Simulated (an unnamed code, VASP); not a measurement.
## Pt in VASP and in the unnamed code

```
Pt
1.0
    -0.19850    1.82617    1.82617
     1.82617   -0.19850    1.82617
     1.82617    1.82617   -0.19850
Pt
1
Cartesian
  0.0000 0.0000 0.0000
```

Change from the starting cell: equal engineering shear yz, xz and xy -0.1000, equal normal strain along x, y and z -0.0300.

Alike in both runs: task single point; functional PBE; k mesh 20 × 20 × 20; occupations gaussian, width 0.15 eV; no spin polarisation.

|  | VASP | unnamed code |
| --- | --- | --- |
| version | VASP 6.6.1 | unnamed code |
| potentials or method | VASP PAW PBE potentials, release 64 (Pt) | scalar-relativistic, plane waves, PAW |
| plane-wave cutoff (eV) | 520 | 420 |
| valence electrons in the cell | 10 | 18 |

The unnamed code gave:

| Property | Result |
| --- | --- |
| gap on the k mesh at the Fermi level (eV) | none |
| pressure (GPa) | 41.1 |
| traceless stress, the component that is largest in VASP (GPa) | 13.08 |

Task: Estimate VASP's values.

Result: gap on the k mesh at the Fermi level (eV): none; pressure (GPa): 40.5; traceless stress, the component that is largest in VASP (GPa): 13.00.

A gap of «none» marks a metal or a gap that the smearing closes. Both programs put the cell under a high pressure, so it lies far from rest at this level. With one functional, cell and mesh, what is left measures potentials, basis and numerics. VASP's potentials hold 10 valence electrons a cell and the unnamed code's 18, so a difference there can come from the potentials and not from the codes.

Spin-orbit coupling is off throughout.

Time and hardware:

- unnamed code: 14 s of wall time on 1 thread of an Arm Neoverse N1, started by `dft run input.yaml --threads 1 --pin off --max-ram 2048MiB --backend cpu --events-out ev --progress --plain --runs-dir out`.

Each run was timed once on a shared host, so it is rough. A run may also have computed things that aren't shown. The unnamed code was a development build.
